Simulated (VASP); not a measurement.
Here is a VASP 6.6.1 calculation.

INCAR

```
SYSTEM = BN
PREC = Accurate
ENCUT = 600
EDIFF = 1E-6
ISMEAR = 0
SIGMA = 0.05
LREAL = .False.
LASPH = .True.
NELM = 120
ALGO = Normal
ISIF = 2
LWAVE = .False.
LCHARG = .False.
GGA = PS
NBANDS = 16
GGA_COMPAT = .False.
```

KPOINTS

```
regular mesh
0
Gamma
  12 12 4
  0 0 0
```

The input POSCAR:

```
BN
1.0
    2.5037762085      0.0000000000      0.0000000000
   -1.2518881043      2.1683338019      0.0000000000
    0.0000000000      0.0000000000      7.0340971178
B N
2 2
Direct
    0.3116061519      0.6666666667      0.2269124598
    0.6667049037      0.3333333333      0.7730875402
    0.3332997436      0.6666666667      0.7728143680
    0.6834388506      0.3333333333      0.2271856320
```

Potentials or basis: VASP PAW PBE potentials, release 64 (B, N).

Command:

```bash
$ cat potpaw_PBE.64/B/POTCAR potpaw_PBE.64/N/POTCAR > POTCAR
$ mpirun -np 1 vasp_std > vasp.out
```

Task: What does it give for the pressure?

Result: 2.2 GPa.

Task: What does it give for the band gap on the k mesh?

Result: 3.99 eV (least direct gap 4.39 eV).

Forces on the atoms (eV/Å):
```
B    4.046  0.613  0.033
B   -0.007  0.000 -0.035
N    0.009  0.001 -0.046
N   -4.048 -0.615  0.048
```

Caveat: the cell differs from its parent crystal (atoms displaced along several vibrational modes); the PAW data sets were made with another functional, which shifts forces and pressure a little. A k mesh can miss the band edges.

The PBEsol single point behind this (4 atoms in its input) needed 2.8 min (wall time) on one MPI rank of AMD EPYC 7R43 (Zen 3). The host was shared with other jobs.
